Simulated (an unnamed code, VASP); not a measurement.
**Two plane-wave programs on Tl3SbOs**

The input INCAR:

```
SYSTEM = Tl3SbOs
ALGO = Fast
EDIFF = 1E-7
ENCUT = 520
GGA = PE
ISIF = 2
ISMEAR = 0
LASPH = .True.
LCHARG = .False.
LREAL = .False.
LWAVE = .False.
NBANDS = 63
NELM = 80
PREC = Accurate
SIGMA = 0.1
```

File KPOINTS:

```
k-points
0
Gamma
  3 3 4
  0 0 0
```

POSCAR

```
Tl3SbOs
1.0
    7.0664032493      0.0000000000      0.0000000000
   -3.5332016246      6.1196847273      0.0000000000
    0.0000000000      0.0000000000      6.0371935398
Tl Sb Os
6 2 2
Direct
    0.1460000000      0.2919999999      0.2500000000
    0.8540000000      0.1460000000      0.7500000000
    0.8540000000      0.7080000001      0.7500000000
    0.1460000000      0.8540000000      0.2500000000
    0.7080000001      0.8540000000      0.2500000000
    0.2919999999      0.1460000000      0.7500000000
    0.3333333333      0.6666666667      0.7500000000
    0.6666666667      0.3333333333      0.2500000000
    0.0000000000      0.0000000000      0.5000000000
    0.0000000000      0.0000000000      0.0000000000
```

Input for the unnamed code:

```yaml
crystal:
  lattice:
    - [7.0664032493, 0.0, 0.0]
    - [-3.5332016246, 6.1196847273, 0.0]
    - [0.0, 0.0, 6.0371935398]
  atoms:
    - { symbol: Tl, position: [0.146, 0.2919999999, 0.25] }
    - { symbol: Tl, position: [0.854, 0.146, 0.75] }
    - { symbol: Tl, position: [0.854, 0.7080000001, 0.75] }
    - { symbol: Tl, position: [0.146, 0.854, 0.25] }
    - { symbol: Tl, position: [0.7080000001, 0.854, 0.25] }
    - { symbol: Tl, position: [0.2919999999, 0.146, 0.75] }
    - { symbol: Sb, position: [0.3333333333, 0.6666666667, 0.75] }
    - { symbol: Sb, position: [0.6666666667, 0.3333333333, 0.25] }
    - { symbol: Os, position: [0.0, 0.0, 0.5] }
    - { symbol: Os, position: [0.0, 0.0, 0.0] }
basis:
  ecutwfc: 420
kpoints:
  mp_grid: { grid: [3, 3, 4] }
hamiltonian:
  xc: pbe
scf:
  occupations: { method: gaussian, width: 0.1 }
  lower_state_search: "off"
output:
  forces: true
  stress: true
  eigenvalues: true
```

Alike in both runs: task single point; functional PBE; k mesh 3 × 3 × 4; occupations gaussian, width 0.1 eV; no spin polarisation.

|  | VASP | unnamed code |
| --- | --- | --- |
| version | VASP 6.6.1 | unnamed code |
| potentials or method | VASP PAW PBE potentials, release 64 (Tl_d, Sb, Os) | scalar-relativistic, plane waves, PAW |
| plane-wave cutoff (eV) | 520 | 420 |
| valence electrons in the cell | 104 | 140 |

The unnamed code gave:

- gap on the k mesh at the Fermi level (eV): none
- rms of the force components (eV/Å): 5.196

**Question.** Which values does VASP return?

**Answer.** gap on the k mesh at the Fermi level (eV): none; rms of the force components (eV/Å): 5.290.

Atom by atom the forces differ by 0.094 eV/Å (rms over components). A gap of «none» marks a metal or a gap that the smearing closes. VASP's potentials hold 104 valence electrons a cell and the unnamed code's 140, so a difference there can come from the potentials and not from the codes.

Neither program's run includes spin-orbit coupling.

Cost of the runs:

- unnamed code: 10 s of wall time on 1 thread of an Arm Neoverse V2, started by `dft run input.yaml --threads 1 --pin off --max-ram 2560MiB --backend cpu --events-out ev --progress --plain --runs-dir out`.

Each run was timed once on a shared host, so it is rough. A time includes anything else that the run computed. The unnamed code was a development build.
